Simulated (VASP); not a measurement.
P: single point with PBE

Crystal: P.

```
P
1.0
     2.49240    0.00000    0.00000
     0.00000    2.49240    0.00000
     0.00000    0.00000    2.49240
P
1
Direct
  0.00000 0.00000 0.00000
```

This isn't the form of P at room conditions, which is orthorhombic.

- Program: VASP 6.6.1
- Task: single point
- Functional: PBE
- Potentials or basis: VASP PAW PBE potentials, release 64 (P)
- Cutoff: 520 eV
- k mesh: 22 × 22 × 22
- Occupations: gaussian, width 0.1 eV
- Spin: no spin polarisation
- Dipole correction: no
- Further INCAR settings: ALGO = Normal; EDIFF = 1e-06; NBANDS = 8

| Item | Value |
| --- | --- |
| Pressure | -5.6 GPa |
| Band gap on the k mesh | zero (an odd number of electrons rules out a gap without spin polarisation) |

Levels at points of the mesh, in eV from the Fermi level:
```csv
k point,band 1,band 2,band 3,band 4,band 5,band 6,band 7,band 8
"(0.00, 0.00, 0.00)",-15.80,4.78,4.78,4.78,6.98,6.98,13.65,23.72
"(0.50, 0.00, 0.00)",-11.79,-8.05,7.35,7.35,9.41,14.21,14.21,16.31
"(0.50, 0.50, 0.00)",-7.48,-4.89,-4.89,1.45,9.71,16.48,16.60,16.60
"(0.50, 0.50, 0.50)",-2.24,-2.02,-2.02,-2.02,4.97,4.97,4.97,11.08
```

It took 13 s on 1 thread of AMD EPYC 9R45 96-Core Processor (Zen 5), on a shared host, peak memory 0.11 GiB.

Caveat: the cell stands under tension; an odd number of electrons without spin polarisation forces a metal; a magnetic or distorted state may lie lower.
